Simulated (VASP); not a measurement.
Crystal: Ca.

```
Ca
1.0
     0.00000    2.79420    2.79420
     2.79420    0.00000    2.79420
     2.79420    2.79420    0.00000
Ca
1
Direct
  0.00000 0.00000 0.00000
```

```yaml
Program: VASP 6.6.1
Task: relaxation of volume and atoms at fixed shape
Functional: PBEsol
Potentials_or_basis: VASP PAW PBE potentials, release 64 (Ca_sv)
Cutoff: 500 eV
k_mesh: 7 × 7 × 7
Occupations: fermi-dirac, width 0.05 eV
Spin: no spin polarisation
```

At the start: pressure -1.1 GPa; volume 43.63 Å³/atom.

Question: How do energy, volume and symmetry change on relaxing?

Answer: Over 3 steps the energy falls by 10.7 meV/atom and the volume is 40.79 Å³/atom (-6.5 %); space group Fm-3m (No. 225, to 0.1 Å) before and after.

Step by step:
| step | energy change (eV) | largest force (eV/Å) | pressure (GPa) | volume (Å³) |
| --- | --- | --- | --- | --- |
| 1 | 0.0000 | 0.0000 | -1.12 | 43.63 |
| 2 | -0.0094 | 0.0000 | -0.43 | 41.73 |
| 3 | -0.0107 | 0.0000 | -0.03 | 40.79 |

Final structure:
```
CELL_PARAMETERS angstrom
0.00000 2.73211 2.73211
2.73211 0.00000 2.73211
2.73211 2.73211 0.00000
ATOMIC_POSITIONS crystal
Ca 0.00000 0.00000 0.00000
```

Caveat: the PAW data sets were made with another functional, which shifts forces and pressure a little.

Run time: the PBEsol cell relaxation behind this needed 21 s (wall time) on one MPI rank of Intel Xeon 8481C. Launch command: `mpirun -np 1 vasp_std > vasp.out`. The host was shared with other jobs, which can slow a run.
